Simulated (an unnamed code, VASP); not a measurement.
Two plane-wave programs on Nb16H

```
Nb H
1.0
     6.60000    0.00000    0.00000
     0.00000    6.60000    0.00000
     0.00000    0.00000    6.60000
Nb H
16 1
Direct
  0.99956 0.99962 0.99987
  0.50116 0.99962 0.99987
  0.99426 0.49415 0.99987
  0.00034 0.00208 0.49988
  0.25036 0.24970 0.25067
  0.50652 0.49412 0.99988
  0.50037 0.00207 0.49988
  0.75038 0.24725 0.24990
  0.00041 0.50126 0.49988
  0.25037 0.75517 0.25598
  0.25036 0.24970 0.74908
  0.50032 0.50125 0.49988
  0.75036 0.74807 0.24983
  0.75038 0.24725 0.74986
  0.25036 0.75518 0.74376
  0.75036 0.74807 0.74992
  0.25045 0.62456 0.99987
```

Alike in both runs: functional PBE; dispersion D3(BJ); k mesh 3 × 3 × 3; occupations gaussian, width 0.05 eV; no spin polarisation.

The unnamed code relaxed the structure, and its values are those at the end. VASP's run is a single point on that final structure, the one shown.

```csv
,VASP,unnamed code
version,VASP 6.6.1,unnamed code
potentials or method,"VASP PAW PBE potentials, release 64 (Nb_sv, H)","scalar-relativistic, plane waves, PAW"
plane-wave cutoff (eV),520,420
valence electrons in the cell,209,209
```

|  | VASP | unnamed code | unnamed code less VASP |
| --- | --- | --- | --- |
| rms of the force components (eV/Å) | 0.005 | 0.005 | +0.0001 |

Cost of the runs:

- unnamed code: 60 s of wall time on 4 threads of an Intel Xeon Platinum 8488C (Sapphire Rapids), started by `dft run input.yaml --threads 4 --pin off --max-ram 10240MiB --backend cpu --events-out ev --progress --plain --runs-dir out`.

Each run was timed once on a shared host, so it is rough. The unnamed code's time covers its whole relaxation, of 5 steps. The unnamed code was a development build. These times show the scale of the cost.
